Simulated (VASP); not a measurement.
# ZnO2 (Immm) in VASP: single point with PBE

Aim: the single point of ZnO2 with PBE.

All numbers are computed with VASP 6.6.1; they aren't measurements. Logs are shortened: lines on timing, memory, paths and dates and some standing lists are left out, and cuts for length are marked.

**1. The cell of the first run**

Symmetry: Immm, No. 71, orthorhombic system. The conventional cell has a = 3.333 Å, b = 4.059 Å, c = 4.535 Å, α = 90.00°, β = 90.00°, γ = 90.00°. Within 3.0 Å of Zn (site symmetry mmm) lie 8 O at 2.23 to 2.33 Å. O (site symmetry m2m) has 1 O at 1.08 Å within 1.5 Å.

**2. Single point, PBE**

Input file INCAR:

```
SYSTEM = ZnO2
  ALGO = Normal
  EDIFF = 1E-6
  ENCUT = 520
  GGA = PE
  ISIF = 2
  ISMEAR = 0
  LASPH = .TRUE.
  LCHARG = .TRUE.
  LELF = .TRUE.
  LREAL = .FALSE.
  LVHAR = .TRUE.
  LWAVE = .FALSE.
  NBANDS = 19
  NELM = 60
  PREC = Accurate
  SIGMA = 0.1
```

Input file KPOINTS:

```
k-points
0
G
  6 6 6
  0 0 0
```

Input file POSCAR:

```
ZnO2
1.0
   -1.6663450900      2.0297208100      2.2677168200
    1.6663450900     -2.0297208100      2.2677168200
    1.6663450900      2.0297208100     -2.2677168200
Zn O
1 2
Direct
    0.0000000000      0.0000000000      0.0000000000
    0.6332160100      0.5000000000      0.1332160100
    0.3667839900      0.5000000000      0.8667839900
```

Potentials or basis: VASP PAW PBE potentials, release 64 (Zn, O).

The run is started by

```console
$ cat potpaw_PBE.64/Zn/POTCAR potpaw_PBE.64/O/POTCAR > POTCAR
$ mpirun -np 1 vasp_std > vasp.out
```

OUTCAR:

```text
SYSTEM = ZnO2
   EDIFF = 1E-6
   ENCUT = 520
   GGA = PE
   ISIF = 2
   ISMEAR = 0
   LASPH = .TRUE.
   LREAL = .FALSE.
   NELM = 60
   PREC = Accurate

 ion  position               nearest neighbor table
   1  0.000  0.000  0.000-   3 2.23   2 2.23   3 2.23   2 2.23   2 2.33   3 2.33   2 2.33   3 2.33

   2  0.633  0.500  0.133-   3 1.08   1 2.23   1 2.23   1 2.33   1 2.33
   3  0.367  0.500  0.867-   2 1.08   1 2.23   1 2.23   1 2.33   1 2.33

  LATTYP: Found a body centered orthorhombic cell.
 ALAT       =     3.3326901800
 B/A-ratio  =     1.2180675073
 C/A-ratio  =     1.3608926708

  Lattice vectors:

 A1 = (  -1.6663450900,   2.0297208100,   2.2677168200)
 A2 = (   1.6663450900,  -2.0297208100,   2.2677168200)
 A3 = (   1.6663450900,   2.0297208100,  -2.2677168200)

Analysis of symmetry for initial positions (statically):
=====================================================================
 Subroutine PRICEL returns:
 Original cell was already a primitive cell.

 Routine SETGRP: Setting up the symmetry group for a
 body centered orthorhombic supercell.

 Subroutine GETGRP returns: Found  8 space group operations
 (whereof  8 operations were pure point group operations)
 out of a pool of  8 trial point group operations.

The static configuration has the point symmetry D_2h.

Analysis of symmetry for dynamics (positions and initial velocities):
=====================================================================
 Subroutine PRICEL returns:
 Original cell was already a primitive cell.

 Routine SETGRP: Setting up the symmetry group for a
 body centered orthorhombic supercell.

 Subroutine GETGRP returns: Found  8 space group operations
 (whereof  8 operations were pure point group operations)
 out of a pool of  8 trial point group operations.

The dynamic configuration has the point symmetry D_2h.

 Subroutine INISYM returns: Found  8 space group operations
 (whereof  8 operations are pure point group operations),
 and found     1 'primitive' translations

----------------------------------------------------------------------------------------

                                     Primitive cell

  volume of cell :      30.6796

  direct lattice vectors                    reciprocal lattice vectors
    -1.666345090  2.029720810  2.267716820     0.000000000  0.246339298  0.220486083
     1.666345090 -2.029720810  2.267716820     0.300057895  0.000000000  0.220486083
     1.666345090  2.029720810 -2.267716820     0.300057895  0.246339298  0.000000000

  length of vectors
     3.469727958  3.469727958  3.469727958     0.330601214  0.372355815  0.388223892

  position of ions in fractional coordinates (direct lattice)
     0.000000000  0.000000000  0.000000000
     0.633216010  0.500000000  0.133216010
     0.366783990  0.500000000  0.866783990

  ion indices of the primitive-cell ions
   primitive index   ion index
                 1           1
                 2           2
                 3           3

----------------------------------------------------------------------------------------

 KPOINTS: k-points

Automatic generation of k-mesh.
 Grid dimensions read from file:
 generate k-points for:    6    6    6

 Generating k-lattice:

  Cartesian coordinates                     Fractional coordinates (reciprocal lattice)
     0.000000000  0.041056550  0.036747681     0.166666667 -0.000000000  0.000000000
     0.050009649  0.000000000  0.036747681     0.000000000  0.166666667  0.000000000
     0.050009649  0.041056550  0.000000000     0.000000000 -0.000000000  0.166666667

  Length of vectors
     0.055100202  0.062059303  0.064703982

  Shift w.r.t. Gamma in fractional coordinates (k-lattice)
     0.000000000  0.000000000  0.000000000

 Subroutine IBZKPT returns following result:
 ===========================================

 Found     46 irreducible k-points:

 Following reciprocal coordinates:
            Coordinates               Weight
  0.000000  0.000000  0.000000      1.000000
  0.166667  0.000000  0.000000      4.000000
  0.333333  0.000000 -0.000000      4.000000
  0.500000  0.000000 -0.000000      2.000000
  0.000000  0.166667 -0.000000      4.000000
  0.166667  0.166667 -0.000000      8.000000
[... 16 lines left out ...]
 -0.166667  0.166667  0.166667      2.000000
  0.166667  0.333333  0.166667      4.000000
 [... further k-points ...]
   k-points           NKPTS =     46   k-points in BZ     NKDIM =     46   number of bands    NBANDS=     19
   number of dos      NEDOS =    301   number of ions     NIONS =      3
   total plane-waves  NPLWV =  21952
   dimension x,y,z NGX =    28 NGY =   28 NGZ =   28
   dimension x,y,z NGXF=    56 NGYF=   56 NGZF=   56
   ions per type =               1   2
   NGX,Y,Z   is equivalent  to a cutoff of  13.42, 13.42, 13.42 a.u.
   NGXF,Y,Z  is equivalent  to a cutoff of  26.83, 26.83, 26.83 a.u.
 SYSTEM =  ZnO2
   PREC   = accura    normal or accurate (medium, high low for compatibility)
   ISTART =      0    job   : 0-new  1-cont  2-samecut
   ICHARG =      2    charge: 1-file 2-atom 10-const
   ISPIN  =      1    spin polarized calculation?
   LNONCOLLINEAR =      F non collinear calculations
   LSORBIT =      F    spin-orbit coupling
   LASPH  =      T    aspherical Exc in radial PAW
   ENCUT  =  520.0 eV  38.22 Ry    6.18 a.u.   6.45  6.45  6.45*2*pi/ulx,y,z
   NELM   =     60;   NELMIN=  2; NELMDL= -5     # of ELM steps
   EDIFF  = 0.1E-05   stopping-criterion for ELM
   LREAL  =      F    real-space projection
   EDIFFG = 0.1E-04   stopping-criterion for IOM
   NSW    =      0    number of steps for IOM
   IBRION =     -1    ionic relax: 0-MD 1-quasi-New 2-CG
   NFREE  =      0    steps in history (QN), initial steepest desc. (CG)
   ISIF   =      2    stress and relaxation
   ISYM   =      2    0-nonsym 1-usesym 2-fastsym
   POTIM  = 0.5000    time-step for ionic-motion
   TEBEG  =    0.0;   TEEND  =   0.0 temperature during run
   PSTRESS=    0.0 pullay stress
   NELECT =      24.0000    total number of electrons
   NUPDOWN=      -1.0000    fix difference up-down
   EMIN   =  10.00;   EMAX   =-10.00  energy-range for DOS
   EFERMI =   0.00;   METHOD = LEGACY
   ISMEAR =     0;   SIGMA  =   0.10  broadening in eV -4-tet -1-fermi 0-gaus
   EFERMI_NEDOS =   21; number of points for ismear=-14 and -15
   IALGO  =     38    algorithm
   IMIX   =      4    mixing-type and parameters
     AMIX     =   0.40;   BMIX     =  1.00
     AMIX_MAG =   1.60;   BMIX_MAG =  1.00
  volume/ion in A,a.u.               =      10.23        69.01
  Fermi-wavevector in a.u.,A,eV,Ry     =   1.508442  2.850542 30.958651  2.275397
  Thomas-Fermi vector in A             =   2.618896
   LORBIT       =      0    0 simple, 1 ext, 2 COOP (PROOUT), +10 PAW based schemes
   GGA     = PE    functional components
   LHFCALC =     F    Hartree Fock is set to
   AEXX    =    0.0000 exact exchange contribution
   IVDW    =     0    specifies the selected vdW correction
   LEPSILON=     F    determine dielectric tensor
   LRPA    =     F    only Hartree local field effects (RPA)
 non-spin polarized calculation
 Gauss-broadening in eV      SIGMA  =   0.10
  energy-cutoff  :      520.00
  volume of cell :       30.68
 maximum number of plane-waves:       857
 NGX is ok and might be reduce to    28
   NGX = 13   NGY = 13   NGZ = 13

 number of electron      23.9999989 magnetization

 Free energy of the ion-electron system (eV)
  ---------------------------------------------------
  ext. energy  EPLUGINS =         0.00000000
  ---------------------------------------------------
  free energy    TOTEN  =        -7.47275308 eV

  energy without entropy =       -7.46997704  energy(sigma->0) =       -7.47136506

 E-fermi :   4.9254     XC(G=0): -11.1640

 val. band max:        4.9092392681   @ k =  -0.1667   0.5000   0.1667
 cond. band min:       4.9707684654   @ k =   0.0000   0.0000   0.0000
 fundamental gap:      0.0615291974
 Fermi energy:         4.9254144365

 k-point     1 :       0.0000    0.0000    0.0000
  band No.  band energies     occupation
      1     -26.7322      2.00000
      2      -9.7592      2.00000
      3      -7.4091      2.00000
      4      -5.1331      2.00000
      5      -4.9556      2.00000
      6      -3.1360      2.00000
[... 11 lines left out ...]
     18      17.3580      0.00000
     19      19.2973      0.00000

 k-point     2 :       0.1667    0.0000    0.0000
  band No.  band energies     occupation
      1     -26.7058      2.00000
      2     -10.2090      2.00000
      3      -6.8619      2.00000
      4      -5.4120      2.00000
      5      -5.1794      2.00000
      6      -2.9870      2.00000
[... 11 lines left out ...]
     18      18.6396      0.00000
     19      18.6895      0.00000

 k-point     3 :       0.3333    0.0000   -0.0000
  band No.  band energies     occupation
      1     -26.6536      2.00000
      2     -10.8387      2.00000
      3      -6.2902      2.00000
      4      -5.5213      2.00000
      5      -5.4803      2.00000
      6      -2.7485      2.00000
[... 11 lines left out ...]
     18      18.7952      0.00000
     19      20.7302      0.00000

 k-point     4 :       0.5000    0.0000   -0.0000
  band No.  band energies     occupation
      1     -26.6265      2.00000
      2     -11.0912      2.00000
      3      -6.3354      2.00000
      4      -5.6625      2.00000
      5      -5.1472      2.00000
      6      -2.7731      2.00000
[... 11 lines left out ...]
     18      18.6674      0.00000
     19      21.7569      0.00000

 k-point     5 :       0.0000    0.1667   -0.0000
  band No.  band energies     occupation
      1     -26.6991      2.00000
      2      -9.8997      2.00000
      3      -7.3647      2.00000
      4      -5.4008      2.00000
      5      -5.1515      2.00000
      6      -3.0160      2.00000
[... 11 lines left out ...]
     18      17.9282      0.00000
     19      19.4262      0.00000

 k-point     6 :       0.1667    0.1667   -0.0000
  band No.  band energies     occupation
      1     -26.6606      2.00000
      2     -10.3375      2.00000
      3      -6.9807      2.00000
      4      -5.6368      2.00000
      5      -5.4319      2.00000
      6      -2.8215      2.00000
[... 11 lines left out ...]
     18      18.4490      0.00000
     19      20.6220      0.00000

 k-point     7 :       0.3333    0.1667   -0.0000
  band No.  band energies     occupation
      1     -26.6214      2.00000
      2     -10.8392      2.00000
      3      -6.5385      2.00000
      4      -5.7239      2.00000
      5      -5.4416      2.00000
      6      -2.7477      2.00000
[... 11 lines left out ...]
     18      19.1372      0.00000
     19      20.1359      0.00000

 k-point     8 :       0.5000    0.1667   -0.0000
  band No.  band energies     occupation
      1     -26.6202      2.00000
      2     -10.9756      2.00000
      3      -6.2584      2.00000
      4      -5.7698      2.00000
      5      -5.2470      2.00000
      6      -2.7502      2.00000
[... 256 lines left out ...]
 k-point    20 :       0.5000    0.5000   -0.0000
  band No.  band energies     occupation
      1     -26.6000      2.00000
      2     -10.6749      2.00000
      3      -5.9584      2.00000
      4      -5.7646      2.00000
      5      -5.5982      2.00000
      6      -3.1437      2.00000
[... 11 lines left out ...]
     18      21.8297      0.00000
     19      22.8303      0.00000

 k-point    21 :       0.1667    0.1667    0.1667
  band No.  band energies     occupation
      1     -26.6148      2.00000
      2     -10.6199      2.00000
      3      -6.4931      2.00000
      4      -5.8342      2.00000
      5      -5.5643      2.00000
      6      -2.8419      2.00000
[... 11 lines left out ...]
     18      19.3440      0.00000
     19      22.2270      0.00000

 k-point    22 :       0.3333    0.1667    0.1667
  band No.  band energies     occupation
      1     -26.5998      2.00000
      2     -10.7677      2.00000
      3      -6.3635      2.00000
      4      -6.0591      2.00000
      5      -5.4362      2.00000
      6      -2.7221      2.00000
[... 11 lines left out ...]
     18      20.2035      0.00000
     19      22.2229      0.00000

 k-point    23 :      -0.1667    0.1667    0.1667
  band No.  band energies     occupation
      1     -26.6602      2.00000
      2     -10.0319      2.00000
      3      -7.2003      2.00000
      4      -5.5252      2.00000
      5      -5.2576      2.00000
      6      -2.9638      2.00000
[... 11 lines left out ...]
     18      18.3079      0.00000
     19      19.5800      0.00000

 k-point    24 :       0.1667    0.3333    0.1667
  band No.  band energies     occupation
      1     -26.5930      2.00000
      2     -10.5629      2.00000
      3      -6.7210      2.00000
      4      -5.9435      2.00000
      5      -5.6024      2.00000
      6      -2.7370      2.00000
[... 11 lines left out ...]
     18      18.5998      0.00000
     19      22.6158      0.00000

 [... further k-points ...]

------------------------ aborting loop because EDIFF is reached ----------------------------------------

  FORCE on cell =-STRESS in cart. coord.  units (eV):
  Direction    XX          YY          ZZ          XY          YZ          ZX
  --------------------------------------------------------------------------------------
  -------------------------------------------------------------------------------------
  Total        0.1267050     34.0687336      4.0499574     -0.0000000      0.0000000      0.0000000
  in kB        6.6168977   1779.1661613    211.5002954     -0.0000000      0.0000000      0.0000000
  external PRESSURE =     665.7611181 kB  Pullay stress =       0.0000000 kB

 VOLUME and BASIS-vectors are now :
 -----------------------------------------------------------------------------
  energy-cutoff  :      520.00
  volume of cell :       30.68
      direct lattice vectors                 reciprocal lattice vectors
    -1.666345090  2.029720810  2.267716820     0.000000000  0.246339298  0.220486083
     1.666345090 -2.029720810  2.267716820     0.300057895  0.000000000  0.220486083
     1.666345090  2.029720810 -2.267716820     0.300057895  0.246339298  0.000000000

 POSITION                                       TOTAL-FORCE (eV/Angst)
 -----------------------------------------------------------------------------------
      0.00000      0.00000      0.00000         0.000000      0.000000      0.000000
      0.00000      0.54078      2.26772         0.000000     34.603055     -0.000000
      1.66635      1.48894      0.00000         0.000000    -34.603055     -0.000000
 -----------------------------------------------------------------------------------
    total drift:                               -0.000000     -0.000000      0.000000

  FREE ENERGIE OF THE ION-ELECTRON SYSTEM (eV)
  ---------------------------------------------------
  free  energy   TOTEN  =        -7.4727530809 eV

  energy  without entropy=       -7.4699770430  energy(sigma->0) =       -7.47136506
```

Wall time 47 s (1 thread of AMD EPYC 7R43 (Zen 3), shared host); peak memory 0.13 GiB.

What came out:

```yaml
Free_energy: -7.4728 eV
Pressure: 66.6 GPa
Largest_force: 34.603 eV/Å
Band_gap_on_the_k_mesh: zero (band 12 reaches 5.17 eV, above the bottom of band 13 at 4.50 eV)
```

Forces in eV/Å, atoms in the order of the input:
```
Zn    0.000   0.000   0.000
O     0.000  34.603   0.000
O     0.000 -34.603   0.000
```

Caveat: the k points lie up to 0.41 Å⁻¹ apart; the standard files for N, O and F lose accuracy on very short bonds; forces of over 1 eV/Å act on the atoms, so gaps and moduli don't describe the material at rest.
